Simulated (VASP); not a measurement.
# RuC2 (I4_1/amd) in VASP: notebook, part 2 of 2

VASP 6.6.1. Earlier steps stand in the parts before.

### 3 Single point, PBE

This run uses another cell than the first one, of 9.48 Å³/atom.

INCAR

```
ALGO = Normal
EDIFF = 1E-6
ENCUT = 520
GGA = PE
ISIF = 2
ISMEAR = 0
LASPH = True
LCHARG = False
LREAL = False
LWAVE = False
NBANDS = 31
NELM = 100
PREC = Accurate
SIGMA = 0.1
```

KPOINTS

```
k-points
0
Gamma
  8 8 8
```

POSCAR

```
RuC2
1.0
   -1.5992635640      1.5992635640      5.5605998762
    1.5992635640     -1.5992635640      5.5605998762
    1.5992635640      1.5992635640     -5.5605998762
Ru C
2 4
Direct
    0.0000000000      0.0000000000      0.0000000000
    0.7500000000      0.2500000000      0.5000000000
    0.4165000000      0.4165000000      0.0000000000
    0.1665000000      0.6665000000      0.5000000000
    0.3335000000      0.8335000000      0.5000000000
    0.5835000000      0.5835000000      0.0000000000
```

Potentials or basis: VASP PAW PBE potentials, release 64 (Ru_pv, C).

The run is started by

```bash
$ cat potpaw_PBE.64/Ru_pv/POTCAR potpaw_PBE.64/C/POTCAR > POTCAR
$ mpirun -np 1 vasp_std > vasp.out
```

OUTCAR:

```text
EDIFF = 1E-6
   ENCUT = 520
   GGA = PE
   ISIF = 2
   ISMEAR = 0
   LASPH = True
   LREAL = False
   NELM = 100
   PREC = Accurate

 ion  position               nearest neighbor table
   1  0.000  0.000  0.000-   6 2.44   6 2.44   6 2.44   3 2.44   6 2.44   3 2.44   3 2.44   3 2.44
                             5 2.45   4 2.45   5 2.45   4 2.45   2 3.21   2 3.21   2 3.21   2 3.21
   2  0.750  0.250  0.500-   5 2.44   5 2.44   5 2.44   4 2.44   5 2.44   4 2.44   4 2.44   4 2.44
                             6 2.45   6 2.45   3 2.45   3 2.45   1 3.21   1 3.21   1 3.21   1 3.21
   3  0.416  0.416  0.000-   5 1.85   5 1.85   6 1.86   1 2.44   1 2.44   1 2.44   1 2.44   2 2.45
                             2 2.45
   4  0.166  0.666  0.500-   6 1.85   6 1.85   5 1.86   2 2.44   2 2.44   2 2.44   2 2.44   1 2.45
                             1 2.45
   5  0.334  0.834  0.500-   3 1.85   3 1.85   4 1.86   2 2.44   2 2.44   2 2.44   2 2.44   1 2.45
                             1 2.45
   6  0.584  0.584  0.000-   4 1.85   4 1.85   3 1.86   1 2.44   1 2.44   1 2.44   1 2.44   2 2.45
                             2 2.45

  LATTYP: Found a body centered tetragonal cell.
 ALAT       =     3.1985271280
 C/A-ratio  =     3.4769752787

  Lattice vectors:

 A1 = (  -1.5992635640,   1.5992635640,   5.5605998762)
 A2 = (   1.5992635640,  -1.5992635640,   5.5605998762)
 A3 = (   1.5992635640,   1.5992635640,  -5.5605998762)

Analysis of symmetry for initial positions (statically):
=====================================================================
 Subroutine PRICEL returns:
 Original cell was already a primitive cell.

 Routine SETGRP: Setting up the symmetry group for a
 body centered tetragonal supercell.

 Subroutine GETGRP returns: Found 16 space group operations
 (whereof  8 operations were pure point group operations)
 out of a pool of 16 trial point group operations.

The static configuration has the point symmetry D_2d.
 The point group associated with its full space group is D_4h.

[... 143 lines left out ...]
  Fermi-wavevector in a.u.,A,eV,Ry     =   1.502745  2.839775 30.725235  2.258241
  Thomas-Fermi vector in A             =   2.613945
   LORBIT       =      0    0 simple, 1 ext, 2 COOP (PROOUT), +10 PAW based schemes
   GGA     = PE    functional components
   LHFCALC =     F    Hartree Fock is set to
   AEXX    =    0.0000 exact exchange contribution
   IVDW    =     0    specifies the selected vdW correction
   LEPSILON=     F    determine dielectric tensor
   LRPA    =     F    only Hartree local field effects (RPA)
 non-spin polarized calculation
 Gauss-broadening in eV      SIGMA  =   0.10
  energy-cutoff  :      520.00
  volume of cell :       56.89
 maximum number of plane-waves:      1551
 NGX is ok and might be reduce to    48

 number of electron      44.0000001 magnetization

 Free energy of the ion-electron system (eV)
  ---------------------------------------------------
  ext. energy  EPLUGINS =         0.00000000
  ---------------------------------------------------
  free energy    TOTEN  =       -41.14536526 eV

  energy without entropy =      -41.12195935  energy(sigma->0) =      -41.13366231

 E-fermi :  10.4831     XC(G=0): -13.1743

 val. band max:       10.4815414825   @ k =  -0.1250  -0.3750   0.1250
 cond. band min:      10.4986782346   @ k =  -0.1250  -0.2500   0.1250
 fundamental gap:      0.0171367521
 Fermi energy:        10.4831011535

 k-point     1 :       0.0000    0.0000    0.0000
  band No.  band energies     occupation
      1     -32.4168      2.00000
      2     -32.2893      2.00000
      3     -32.2893      2.00000
      4     -32.2819      2.00000
      5     -32.2819      2.00000
      6     -32.2718      2.00000
[... 805 lines left out ...]
     30      16.2497      0.00000
     31      17.2486      0.00000

 [... further k-points ...]

------------------------ aborting loop because EDIFF is reached ----------------------------------------

  FORCE on cell =-STRESS in cart. coord.  units (eV):
  Direction    XX          YY          ZZ          XY          YZ          ZX
  --------------------------------------------------------------------------------------
  -------------------------------------------------------------------------------------
  Total       -7.3211268     -7.3211268     -7.8983477      0.0000000      0.0000000      0.0000000
  in kB     -206.1896150   -206.1896150   -222.4462608      0.0000000      0.0000000      0.0000000
  external PRESSURE =    -211.6084969 kB  Pullay stress =       0.0000000 kB

 VOLUME and BASIS-vectors are now :
 -----------------------------------------------------------------------------
  energy-cutoff  :      520.00
  volume of cell :       56.89
      direct lattice vectors                 reciprocal lattice vectors
    -1.599263564  1.599263564  5.560599876     0.000000000  0.312643901  0.089918356
     1.599263564 -1.599263564  5.560599876     0.312643901  0.000000000  0.089918356
     1.599263564  1.599263564 -5.560599876     0.312643901  0.312643901  0.000000000

 POSITION                                       TOTAL-FORCE (eV/Angst)
 -----------------------------------------------------------------------------------
      0.00000      0.00000      0.00000         0.000000      0.000000     -0.000000
      0.00000      1.59926      2.78030         0.000000      0.000000     -0.000000
      0.00000      0.00000      4.63198        -0.000000      0.000000     -0.394121
      1.59926      0.00000      1.85168         0.000000     -0.000000     -0.394121
      1.59926     -0.00000      3.70892         0.000000     -0.000000      0.394121
      0.00000      0.00000      6.48922        -0.000000      0.000000      0.394121
 -----------------------------------------------------------------------------------
    total drift:                                0.000000     -0.000000      0.000000

  FREE ENERGIE OF THE ION-ELECTRON SYSTEM (eV)
  ---------------------------------------------------
  free  energy   TOTEN  =       -41.1453652609 eV

  energy  without entropy=      -41.1219593527  energy(sigma->0) =      -41.13366231
```

OSZICAR:

```text
N       E                     dE             d eps       ncg     rms          rms(c)
DAV:   1     0.388897086818E+03    0.38890E+03   -0.24584E+04  3658   0.145E+03
DAV:   2    -0.253025240602E+02   -0.41420E+03   -0.39939E+03  4127   0.416E+02
DAV:   3    -0.436811363069E+02   -0.18379E+02   -0.17496E+02  4598   0.828E+01
DAV:   4    -0.441417959777E+02   -0.46066E+00   -0.45742E+00  4333   0.123E+01
DAV:   5    -0.441571097425E+02   -0.15314E-01   -0.15290E-01  4964   0.191E+00    0.232E+01
DAV:   6    -0.462969777233E+02   -0.21399E+01   -0.58059E+01  4508   0.408E+01    0.220E+01
DAV:   7    -0.410925350114E+02    0.52044E+01   -0.14238E+01  4204   0.274E+01    0.820E+00
DAV:   8    -0.412321513327E+02   -0.13962E+00   -0.21768E+00  4635   0.684E+00    0.357E+00
DAV:   9    -0.411461926990E+02    0.85959E-01   -0.28358E-01  4294   0.306E+00    0.376E-01
DAV:  10    -0.411454606212E+02    0.73208E-03   -0.19519E-02  4416   0.714E-01    0.316E-01
DAV:  11    -0.411453966316E+02    0.63990E-04   -0.11521E-03  4830   0.159E-01    0.365E-02
DAV:  12    -0.411453696557E+02    0.26976E-04   -0.59285E-05  4407   0.494E-02    0.191E-02
DAV:  13    -0.411453648741E+02    0.47817E-05   -0.17443E-05  4467   0.242E-02    0.365E-03
DAV:  14    -0.411453652609E+02   -0.38684E-06   -0.89876E-07  2900   0.568E-03
   1 F= -.41145365E+02 E0= -.41133662E+02  d E =-.234059E-01
```

Run time: 5.2 min. Hardware: 1 thread of AMD EPYC 7R13 (Zen 3), shared host; peak memory 0.32 GiB.

What came out:

```
Free energy            : -41.1454 eV
Pressure               : -21.2 GPa
Largest force          : 0.394 eV/Å
Band gap on the k mesh : zero (bands 22 and 23 overlap by 1.07 eV)
```

Forces in eV/Å, atoms in the order of the input:
```
Ru   0.000  0.000  0.000
Ru   0.000  0.000  0.000
C    0.000  0.000 -0.394
C    0.000  0.000 -0.394
C    0.000  0.000  0.394
C    0.000  0.000  0.394
```

Stress tensor (GPa, compression positive):
```
-20.62   0.00   0.00
  0.00 -20.62   0.00
  0.00   0.00 -22.24
```

Caveat: the cell stands under tension.

### 4 Relaxation of cell and atoms, PBE

INCAR

```
PREC     = Accurate       # precision mode
ENCUT    = 600            # plane-wave cutoff, eV
EDIFF    = 1E-6           # SCF threshold, eV
ISMEAR   = 0              # smearing method
SIGMA    = 0.1            # smearing width, eV
LREAL    = F              # projectors in reciprocal space
LASPH    = T              # aspherical terms in the spheres
NELM     = 80             # most SCF steps
ALGO     = Normal         # electronic algorithm
ISIF     = 3              # what is computed and relaxed
LWAVE    = F              # write WAVECAR
LCHARG   = F              # write CHGCAR
GGA      = PE             # functional
IBRION   = 2              # ionic algorithm
NSW      = 100            # ionic steps
EDIFFG   = -0.01          # ionic threshold
```

KPOINTS

```
regular mesh
0
Gamma
  14 14 14
```

POSCAR

```
RuC2
1.0
   -1.7889677995      1.7889677995      4.0261085942
    1.7889677995     -1.7889677995      4.0261085942
    1.7889677995      1.7889677995     -4.0261085942
Ru C
2 4
Direct
    0.0000000000      0.0000000000      0.0000000000
    0.7500000000      0.2500000000      0.5000000000
    0.4063654285      0.4063654285      0.0000000000
    0.1563654285      0.6563654285      0.5000000000
    0.3436345715      0.8436345715      0.5000000000
    0.5936345715      0.5936345715      0.0000000000
```

The run is started by

```bash
$ cat potpaw_PBE.64/Ru_pv/POTCAR potpaw_PBE.64/C/POTCAR > POTCAR
$ mpirun -np 1 vasp_std > vasp.out
```

It took 23 min on 1 thread of Intel Xeon 6975P-C, shared host; peak memory 0.5 GiB.

The run converged. Its results:

- Free energy: -45.8372 eV
- Relaxed volume: 8.59 Å³/atom
- Relaxed cell: a = 4.754 Å, b = 4.754 Å, c = 4.754 Å, α = 135.80°, β = 135.80°, γ = 64.30°
- Space group after relaxing (to 0.1 Å): I4_1/amd (No. 141)
- Energy gained by relaxing: 0.0 meV/atom
- Ionic steps: 4
- Pressure after relaxing: 0.1 GPa
- Band gap on the k mesh: zero (bands 22 and 23 overlap by 0.86 eV)

Stress tensor (GPa, compression positive):
```
0.11 0.00 0.00
0.00 0.11 0.00
0.00 0.00 0.02
```

Final structure:
```cif
data_structure
_symmetry_space_group_name_H-M 'P 1'
_symmetry_Int_Tables_number 1
_cell_length_a 4.7544
_cell_length_b 4.7544
_cell_length_c 4.7544
_cell_angle_alpha 135.796
_cell_angle_beta 135.796
_cell_angle_gamma 64.295
_cell_volume 51.52
loop_
_atom_site_label
_atom_site_type_symbol
_atom_site_fract_x
_atom_site_fract_y
_atom_site_fract_z
_atom_site_occupancy
Ru1 Ru 0.00000 0.00000 0.00000 1
Ru2 Ru 0.75000 0.25000 0.50000 1
C1 C 0.40622 0.40622 0.00000 1
C2 C 0.15622 0.65622 0.50000 1
C3 C 0.34378 0.84378 0.50000 1
C4 C 0.59378 0.59378 0.00000 1
```

Levels at points of the mesh, in eV from the Fermi level:
| k point | band 18 | band 19 | band 20 | band 21 | band 22 | band 23 | band 24 | band 25 | band 26 |
| --- | --- | --- | --- | --- | --- | --- | --- | --- | --- |
| (0.00, 0.00, 0.00) | -2.82 | -2.06 | -2.06 | -1.17 | -0.85 | -0.54 | 2.43 | 2.44 | 2.51 |
| (0.50, 0.00, 0.00) | -2.16 | -2.06 | -2.01 | -1.23 | -0.37 | 0.36 | 1.71 | 1.93 | 2.14 |
| (0.50, 0.50, 0.00) | -1.99 | -1.12 | -1.12 | -0.84 | -0.84 | 1.47 | 1.47 | 2.51 | 2.51 |
| (0.50, 0.50, 0.50) | -2.08 | -1.90 | -1.90 | -1.79 | -1.79 | 1.81 | 1.81 | 2.63 | 2.63 |

### 5 Overview

| task | cell | k mesh | cutoff (eV) | gap on the mesh (eV) | pressure (GPa) | largest force (eV/Å) |
| --- | --- | --- | --- | --- | --- | --- |
| single point | a = 4.755 Å, angles 135.8, 135.8, 64.3°, 6 atoms, atomic positions A | 8 × 8 × 8 | 520 | none | 0.4 | 0.03 |
| single point | a = 6.003 Å, angles 149.1, 149.1, 44.3°, 6 atoms, atomic positions B | 8 × 8 × 8 | 520 | none | -21.2 | 0.39 |
| relaxation of cell and atoms | relaxed from a = 4.755 Å, angles 135.8, 135.8, 64.3°, 6 atoms, atomic positions A | 14 × 14 × 14 | 600 | none | 0.1 | - |

Alike in all rows: level PBE; potentials or basis VASP PAW PBE potentials, release 64 (Ru_pv, C); no spin polarisation; smearing gaussian 0.1 eV.

Caveats: the cell stands under tension (at least some runs).

Absolute energies hang on the potentials; compare differences alone.

The gap in the log of VASP goes by the Fermi energy; the results here count the filled bands.